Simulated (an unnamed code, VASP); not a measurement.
TiAl3: VASP beside the unnamed code

Contents of INCAR:

```
ALGO = Fast
EDIFF = 1E-7
ENCUT = 520
GGA = PE
ISIF = 2
ISMEAR = 0
LASPH = T
LCHARG = T
LELF = T
LREAL = F
LVHAR = T
LWAVE = F
NBANDS = 18
NELM = 80
PREC = Accurate
SIGMA = 0.15
```

File KPOINTS:

```
k-points
0
Gamma
  18 18 18
```

Contents of POSCAR:

```
TiAl3
1.0
   -1.9226734293      1.9226734293      4.3114047961
    1.9226734293     -1.9226734293      4.3114047961
    1.9226734293      1.9226734293     -4.3114047961
Ti Al
1 3
Direct
   -0.0018896750     -0.0018896750      0.0000000000
    0.5034791444      0.5034791444      0.0000000000
    0.7499366308      0.2499366308      0.5000000000
    0.2499366308      0.7499366308      0.5000000000
```

Input for the unnamed code:

```yaml
crystal:
  lattice:
    - [-1.9226734293, 1.9226734293, 4.3114047961]
    - [1.9226734293, -1.9226734293, 4.3114047961]
    - [1.9226734293, 1.9226734293, -4.3114047961]
  atoms:
    - { symbol: Ti, position: [-0.001889675, -0.001889675, 0.0] }
    - { symbol: Al, position: [0.5034791444, 0.5034791444, 0.0] }
    - { symbol: Al, position: [0.7499366308, 0.2499366308, 0.5] }
    - { symbol: Al, position: [0.2499366308, 0.7499366308, 0.5] }
basis:
  ecutwfc: 420
kpoints:
  mp_grid: { grid: [18, 18, 18] }
hamiltonian:
  xc: pbe
scf:
  occupations: { method: gaussian, width: 0.15 }
output:
  forces: true
  stress: true
  eigenvalues: true
```

Change from the starting cell: mode 4 (195.7 1/cm) frozen in, largest displacement +0.030 Å.

Alike in both runs: task single point; functional PBE; k mesh 18 × 18 × 18; occupations gaussian, width 0.15 eV; no spin polarisation.

|  | VASP | unnamed code |
| --- | --- | --- |
| version | VASP 6.6.1 | unnamed code |
| potentials or method | VASP PAW PBE potentials, release 64 (Ti_sv, Al) | scalar-relativistic, plane waves, PAW |
| plane-wave cutoff (eV) | 520 | 420 |
| valence electrons in the cell | 21 | 21 |

```tsv
	VASP	unnamed code	unnamed code less VASP
gap on the k mesh at the Fermi level (eV)	none	none	-
pressure (GPa)	0.0	0.0	+0.02
traceless stress, the component that is largest in VASP (GPa)	-0.06	-0.06	+0.001
rms of the force components (eV/Å)	0.046	0.046	0.0000
```

Atom by atom the forces differ by 0.000 eV/Å (rms over components). A gap of «none» marks a metal or a gap that the smearing closes.

Time and hardware:

- unnamed code: 30 s of wall time on 2 threads of an Arm Neoverse V1, started by `dft run input.yaml --threads 2 --pin off --max-ram 5120MiB --backend cpu --events-out ev --progress --plain --runs-dir out`.

Each run was timed once on a shared host, so it is rough. A run may also have computed things that aren't shown. The unnamed code was a development build.
